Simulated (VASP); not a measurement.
# Ho2Sb2N (C2) in VASP: single point with PBE

Aim: the single point of Ho2Sb2N with PBE.

Everything below comes from runs of VASP 6.6.1. Logs are shortened: lines on timing, memory, paths and dates and some standing lists are left out, and cuts for length are marked.

### Step 1. The cell of the first run

Symmetry: C2, No. 5, monoclinic system. Conventional cell: a = 3.884 Å, b = 7.492 Å, c = 8.418 Å, α = 90.00°, β = 90.66°, γ = 90.00°. Ho (site symmetry 2) has 3 N at 2.34 to 2.45 Å within 3.1 Å. Ho (site symmetry 2) has 6 Sb at 3.01 to 3.04 Å and 2 Ho at 3.88 Å within 4.0 Å. Within 3.1 Å of Sb (site symmetry 1) lie 1 N at 2.34 Å and 3 Ho at 3.01 to 3.04 Å. N (site symmetry 2) has 3 Ho at 2.34 to 2.45 Å and 2 Sb at 2.34 Å within 3.1 Å.

The cell was generated, and may not be a known phase.

### Step 2. Single point, PBE

INCAR

```
SYSTEM = Ho2Sb2N
PREC = Accurate ; ENCUT = 600
EDIFF = 1E-6 ; ISMEAR = 0
SIGMA = 0.2 ; LREAL = .FALSE.
LASPH = .TRUE. ; NELM = 200
ALGO = Normal ; ISIF = 2
LWAVE = .FALSE. ; LCHARG = .TRUE.
GGA = PE ; LELF = .TRUE.
LVHAR = .TRUE. ; NBANDS = 24
GGA_COMPAT = .FALSE. ; LMAXMIX = 6
```

KPOINTS

```
Automatic mesh
0
G
  4 4 3
  0 0 0
```

POSCAR

```
Ho2Sb2N
1.0
    1.8853116786     -3.7459696129     -0.4658967328
    1.8853116786      3.7459696129     -0.4658967328
   -1.6568804093      0.0000000000      9.0804009506
Ho Sb N
2 2 1
Direct
    0.1783493355      0.8216506645      0.0000000000
    0.6805236441      0.3194763559      0.5000000000
    0.5866348076      0.8543930833      0.7227357660
    0.1456069167      0.4133651924      0.2772642340
    0.8515044362      0.1484955638      0.0000000000
```

Potentials or basis: VASP PAW PBE potentials, release 64 (Ho_3, Sb, N), 4f in core.

On the command line:

```bash
$ cat potpaw_PBE.64/Ho_3/POTCAR potpaw_PBE.64/Sb/POTCAR potpaw_PBE.64/N/POTCAR > POTCAR
$ mpirun -np 1 vasp_std > vasp.out
```

OUTCAR:

```text
SYSTEM = Ho2Sb2N
   PREC = Accurate
   ENCUT = 600
   EDIFF = 1E-6
   ISMEAR = 0
   LREAL = .FALSE.
   LASPH = .TRUE.
   NELM = 200
   ISIF = 2
   GGA = PE

 ion  position               nearest neighbor table
   1  0.178  0.822  0.000-   5 2.34   5 2.34   5 2.45   4 3.30   3 3.30   4 3.33   3 3.33   4 3.37
                             3 3.37
   2  0.681  0.319  0.500-   3 3.01   4 3.01   4 3.03   3 3.03   3 3.04   4 3.04
   3  0.587  0.854  0.723-   5 2.34   2 3.01   2 3.03   2 3.04   1 3.30   1 3.33   1 3.37   4 3.75

   4  0.146  0.413  0.277-   5 2.34   2 3.01   2 3.03   2 3.04   1 3.30   1 3.33   1 3.37   3 3.75

   5  0.852  0.148  0.000-   1 2.34   1 2.34   4 2.34   3 2.34   1 2.45

  Warning from LATTYP: Got some problem with cell dimensions!
  Tried to take original basis but could not verify dimensions!
  LATTYP: Found a base centered monoclinic cell.
 ALAT       =     3.8840493772
 B/A-ratio  =     1.9288990685
 C/A-ratio  =     2.1674019865
 COS(beta)  =    -0.0115395423

  Lattice vectors:

 A1 = (  -1.8853116786,   3.7459696129,   0.4658967328)
 A2 = (  -1.8853116786,  -3.7459696129,   0.4658967328)
 A3 = (   2.1137429479,   0.0000000000,   8.1486074850)

Analysis of symmetry for initial positions (statically):
=====================================================================
 Subroutine PRICEL returns:
 Original cell was already a primitive cell.

 Routine SETGRP: Setting up the symmetry group for a
 base centered monoclinic supercell.

 Subroutine GETGRP returns: Found  2 space group operations
 (whereof  2 operations were pure point group operations)
 out of a pool of  4 trial point group operations.

The static configuration has the point symmetry C_2 .

Analysis of symmetry for dynamics (positions and initial velocities):
=====================================================================
 Subroutine PRICEL returns:
 Original cell was already a primitive cell.

 Routine SETGRP: Setting up the symmetry group for a
 base centered monoclinic supercell.

 Subroutine GETGRP returns: Found  2 space group operations
 (whereof  2 operations were pure point group operations)
 out of a pool of  4 trial point group operations.

The dynamic configuration has the point symmetry C_2 .

 Subroutine INISYM returns: Found  2 space group operations
 (whereof  2 operations are pure point group operations),
 and found     1 'primitive' translations

----------------------------------------------------------------------------------------

                                     Primitive cell

  volume of cell :     122.4741

  direct lattice vectors                    reciprocal lattice vectors
     1.885311679 -3.745969613 -0.465896733     0.277731405 -0.133476790  0.050677027
     1.885311679  3.745969613 -0.465896733     0.277731405  0.133476790  0.050677027
    -1.656880409  0.000000000  9.080400951     0.028499657  0.000000000  0.115327564

  length of vectors
     4.219448807  4.219448807  9.230326869     0.312280239  0.312280239  0.118796791

  position of ions in fractional coordinates (direct lattice)
     0.178349336  0.821650664  0.000000000
     0.680523644  0.319476356  0.500000000
     0.586634808  0.854393083  0.722735766
     0.145606917  0.413365192  0.277264234
     0.851504436  0.148495564  0.000000000

  ion indices of the primitive-cell ions
   primitive index   ion index
                 1           1
                 2           2
                 3           3
                 4           4
                 5           5

----------------------------------------------------------------------------------------

 KPOINTS: Automatic mesh

Automatic generation of k-mesh.
 Grid dimensions read from file:
 generate k-points for:    4    4    3

 Generating k-lattice:

  Cartesian coordinates                     Fractional coordinates (reciprocal lattice)
     0.069432851 -0.033369198  0.012669257     0.250000000  0.000000000 -0.000000000
     0.069432851  0.033369198  0.012669257     0.000000000  0.250000000 -0.000000000
     0.009499886  0.000000000  0.038442521     0.000000000  0.000000000  0.333333333

  Length of vectors
     0.078070060  0.078070060  0.039598930

  Shift w.r.t. Gamma in fractional coordinates (k-lattice)
     0.000000000  0.000000000  0.000000000

 Subroutine IBZKPT returns following result:
 ===========================================

 Found     17 irreducible k-points:

 Following reciprocal coordinates:
            Coordinates               Weight
  0.000000  0.000000  0.000000      1.000000
  0.250000 -0.000000 -0.000000      4.000000
  0.500000 -0.000000 -0.000000      2.000000
  0.250000  0.250000 -0.000000      2.000000
  0.500000  0.250000  0.000000      4.000000
 -0.250000  0.250000  0.000000      2.000000
[... 9 lines left out ...]
 -0.250000  0.500000  0.333333      4.000000
 -0.250000 -0.250000  0.333333      2.000000
   k-points           NKPTS =     17   k-points in BZ     NKDIM =     17   number of bands    NBANDS=     24
   number of dos      NEDOS =    301   number of ions     NIONS =      5
   total plane-waves  NPLWV = 103680
   dimension x,y,z NGX =    36 NGY =   36 NGZ =   80
   dimension x,y,z NGXF=    72 NGYF=   72 NGZF=  160
   ions per type =               2   2   1
   NGX,Y,Z   is equivalent  to a cutoff of  14.18, 14.18, 14.41 a.u.
   NGXF,Y,Z  is equivalent  to a cutoff of  28.37, 28.37, 28.82 a.u.
 SYSTEM =  Ho2Sb2N
   PREC   = accura    normal or accurate (medium, high low for compatibility)
   ISTART =      0    job   : 0-new  1-cont  2-samecut
   ICHARG =      2    charge: 1-file 2-atom 10-const
   ISPIN  =      1    spin polarized calculation?
   LNONCOLLINEAR =      F non collinear calculations
   LSORBIT =      F    spin-orbit coupling
   LASPH  =      T    aspherical Exc in radial PAW
   ENCUT  =  600.0 eV  44.10 Ry    6.64 a.u.   8.43  8.43 18.44*2*pi/ulx,y,z
   NELM   =    200;   NELMIN=  2; NELMDL= -5     # of ELM steps
   EDIFF  = 0.1E-05   stopping-criterion for ELM
   LREAL  =      F    real-space projection
   EDIFFG = 0.1E-04   stopping-criterion for IOM
   NSW    =      0    number of steps for IOM
   IBRION =     -1    ionic relax: 0-MD 1-quasi-New 2-CG
   NFREE  =      0    steps in history (QN), initial steepest desc. (CG)
   ISIF   =      2    stress and relaxation
   ISYM   =      2    0-nonsym 1-usesym 2-fastsym
   POTIM  = 0.5000    time-step for ionic-motion
   TEBEG  =    0.0;   TEEND  =   0.0 temperature during run
   PSTRESS=    0.0 pullay stress
   NELECT =      33.0000    total number of electrons
   NUPDOWN=      -1.0000    fix difference up-down
   EMIN   =  10.00;   EMAX   =-10.00  energy-range for DOS
   EFERMI =   0.00;   METHOD = LEGACY
   ISMEAR =     0;   SIGMA  =   0.20  broadening in eV -4-tet -1-fermi 0-gaus
   EFERMI_NEDOS =   21; number of points for ismear=-14 and -15
   IALGO  =     38    algorithm
   IMIX   =      4    mixing-type and parameters
     AMIX     =   0.40;   BMIX     =  1.00
     AMIX_MAG =   1.60;   BMIX_MAG =  1.00
  volume/ion in A,a.u.               =      24.49       165.30
  Fermi-wavevector in a.u.,A,eV,Ry     =   1.057381  1.998160 15.212048  1.118054
  Thomas-Fermi vector in A             =   2.192651
   LORBIT       =      0    0 simple, 1 ext, 2 COOP (PROOUT), +10 PAW based schemes
   GGA     = PE    functional components
   LHFCALC =     F    Hartree Fock is set to
   AEXX    =    0.0000 exact exchange contribution
   IVDW    =     0    specifies the selected vdW correction
   LEPSILON=     F    determine dielectric tensor
   LRPA    =     F    only Hartree local field effects (RPA)
 non-spin polarized calculation
 Gauss-broadening in eV      SIGMA  =   0.20
  energy-cutoff  :      600.00
  volume of cell :      122.47
 maximum number of plane-waves:      4117
 NGX is ok and might be reduce to    36
   NGX = 17   NGY = 17   NGZ = 37

 number of electron      33.0000002 magnetization

 Free energy of the ion-electron system (eV)
  ---------------------------------------------------
  ext. energy  EPLUGINS =         0.00000000
  ---------------------------------------------------
  free energy    TOTEN  =       -28.97924554 eV

  energy without entropy =      -28.94344365  energy(sigma->0) =      -28.96134460

 E-fermi :   5.3607     XC(G=0):  -9.9692

 val. band max:        5.2912842973   @ k =   0.0000   0.0000   0.3333
 cond. band min:       5.4867145833   @ k =   0.5000  -0.0000  -0.0000
 fundamental gap:      0.1954302860
 Fermi energy:         5.3607228797

 k-point     1 :       0.0000    0.0000    0.0000
  band No.  band energies     occupation
      1     -18.9084      2.00000
      2     -18.7407      2.00000
      3     -18.7291      2.00000
      4     -18.5819      2.00000
      5     -18.5781      2.00000
      6     -18.5524      2.00000
[... 16 lines left out ...]
     23       8.7249      0.00000
     24       8.8658      0.00000

 k-point     2 :       0.2500   -0.0000   -0.0000
  band No.  band energies     occupation
      1     -18.8919      2.00000
      2     -18.8752      2.00000
      3     -18.7469      2.00000
      4     -18.6412      2.00000
      5     -18.5936      2.00000
      6     -18.5621      2.00000
[... 16 lines left out ...]
     23       9.0627      0.00000
     24       9.4021      0.00000

 k-point     3 :       0.5000   -0.0000   -0.0000
  band No.  band energies     occupation
      1     -19.0021      2.00000
      2     -18.8755      2.00000
      3     -18.7663      2.00000
      4     -18.7239      2.00000
      5     -18.6092      2.00000
      6     -18.5453      2.00000
[... 16 lines left out ...]
     23       8.5715      0.00000
     24       9.2735      0.00000

 k-point     4 :       0.2500    0.2500   -0.0000
  band No.  band energies     occupation
      1     -18.9909      2.00000
      2     -18.8755      2.00000
      3     -18.7784      2.00000
      4     -18.7135      2.00000
      5     -18.6199      2.00000
      6     -18.5453      2.00000
[... 16 lines left out ...]
     23       8.9406      0.00000
     24       9.7071      0.00000

 k-point     5 :       0.5000    0.2500    0.0000
  band No.  band energies     occupation
      1     -18.9233      2.00000
      2     -18.8815      2.00000
      3     -18.8093      2.00000
      4     -18.6727      2.00000
      5     -18.6287      2.00000
      6     -18.5483      2.00000
[... 16 lines left out ...]
     23       9.1892      0.00000
     24       9.4888      0.00000

 k-point     6 :      -0.2500    0.2500    0.0000
  band No.  band energies     occupation
      1     -18.8980      2.00000
      2     -18.8292      2.00000
      3     -18.7538      2.00000
      4     -18.6402      2.00000
      5     -18.5648      2.00000
      6     -18.5615      2.00000
[... 16 lines left out ...]
     23       9.1510      0.00000
     24       9.4170      0.00000
[... 190 lines left out ...]
 k-point    14 :      -0.2500    0.2500    0.3333
  band No.  band energies     occupation
      1     -18.8952      2.00000
      2     -18.8291      2.00000
      3     -18.7537      2.00000
      4     -18.6404      2.00000
      5     -18.5679      2.00000
      6     -18.5616      2.00000
[... 16 lines left out ...]
     23       9.0570      0.00000
     24       9.8276      0.00000

 k-point    15 :       0.5000    0.5000    0.3333
  band No.  band energies     occupation
      1     -18.9253      2.00000
      2     -18.8851      2.00000
      3     -18.7668      2.00000
      4     -18.6977      2.00000
      5     -18.5709      2.00000
      6     -18.5538      2.00000
[... 16 lines left out ...]
     23       9.0249      0.00000
     24       9.2890      0.00000

 k-point    16 :      -0.2500    0.5000    0.3333
  band No.  band energies     occupation
      1     -18.9232      2.00000
      2     -18.8801      2.00000
      3     -18.8092      2.00000
      4     -18.6728      2.00000
      5     -18.6288      2.00000
      6     -18.5498      2.00000
[... 16 lines left out ...]
     23       9.1236      0.00000
     24       9.3800      0.00000

 k-point    17 :      -0.2500   -0.2500    0.3333
  band No.  band energies     occupation
      1     -18.9911      2.00000
      2     -18.8777      2.00000
      3     -18.7785      2.00000
      4     -18.7134      2.00000
      5     -18.6197      2.00000
      6     -18.5428      2.00000
[... 16 lines left out ...]
     23       9.1282      0.00000
     24       9.3983      0.00000

------------------------ aborting loop because EDIFF is reached ----------------------------------------

  FORCE on cell =-STRESS in cart. coord.  units (eV):
  Direction    XX          YY          ZZ          XY          YZ          ZX
  --------------------------------------------------------------------------------------
  -------------------------------------------------------------------------------------
  Total        0.0837150      0.3012830      0.2627078      0.0000000      0.0000000     -0.2000710
  in kB        1.0951399      3.9413133      3.4366819      0.0000000      0.0000000     -2.6172822
  external PRESSURE =       2.8243784 kB  Pullay stress =       0.0000000 kB

 VOLUME and BASIS-vectors are now :
 -----------------------------------------------------------------------------
  energy-cutoff  :      600.00
  volume of cell :      122.47
      direct lattice vectors                 reciprocal lattice vectors
     1.885311679 -3.745969613 -0.465896733     0.277731405 -0.133476790  0.050677027
     1.885311679  3.745969613 -0.465896733     0.277731405  0.133476790  0.050677027
    -1.656880409  0.000000000  9.080400951     0.028499657  0.000000000  0.115327564

 POSITION                                       TOTAL-FORCE (eV/Angst)
 -----------------------------------------------------------------------------------
      1.88531      2.40979     -0.46590         0.000000      0.053245     -0.000000
      1.05687     -1.35247      4.07430        -0.000000     -0.011705      0.000000
      1.51930      1.00301      5.89136        -0.009275     -0.002544      0.009848
      0.59444      1.00301      2.25725         0.009275     -0.002544     -0.009848
      1.88531     -2.63345     -0.46590         0.000000     -0.036454      0.000000
 -----------------------------------------------------------------------------------
    total drift:                                0.000000     -0.000585     -0.000000

  FREE ENERGIE OF THE ION-ELECTRON SYSTEM (eV)
  ---------------------------------------------------
  free  energy   TOTEN  =       -28.9792455448 eV

  energy  without entropy=      -28.9434436488  energy(sigma->0) =      -28.96134460
```

It took 1.8 min on 1 thread of Intel Xeon Platinum 8488C (Sapphire Rapids), shared host; peak memory 0.34 GiB.

What came out:

| Item | Value |
| --- | --- |
| Free energy | -28.9792 eV |
| Pressure | 0.3 GPa |
| Largest force | 0.053 eV/Å |
| Band gap on the k mesh | zero (an odd number of electrons rules out a gap without spin polarisation) |

Forces on the atoms (eV/Å):
```
Ho   0.000  0.053  0.000
Ho   0.000 -0.012  0.000
Sb  -0.009 -0.003  0.010
Sb   0.009 -0.003 -0.010
N    0.000 -0.036  0.000
```

Stress tensor (GPa, compression positive):
```
 0.11  0.00 -0.26
 0.00  0.39  0.00
-0.26  0.00  0.34
```

Levels at points of the mesh, in eV from the Fermi level:
```tsv
k point	band 13	band 14	band 15	band 16	band 17	band 18	band 19	band 20
(0.00, 0.00, 0.00)	-3.23	-0.56	-0.56	0.15	0.67	1.86	2.67	2.77
(0.50, 0.00, 0.00)	-2.93	-2.22	-1.16	-0.84	0.13	0.87	1.82	1.91
(0.50, 0.50, 0.00)	-2.87	-2.74	-1.63	-0.66	0.50	0.82	2.02	2.37
```

Caveat: the k points lie up to 0.46 Å⁻¹ apart, too coarse for converged energies and pressures of a metal; spin-orbit coupling is left out, which moves the levels of the heavy elements; the 4f electrons are frozen in the core, so they carry no moment and show no levels; the run has no spin polarisation. Spin polarisation is off, so any magnetic state and its effect on volume and gap are missing.

The gap in the log of VASP goes by the Fermi energy; the results here count the filled bands.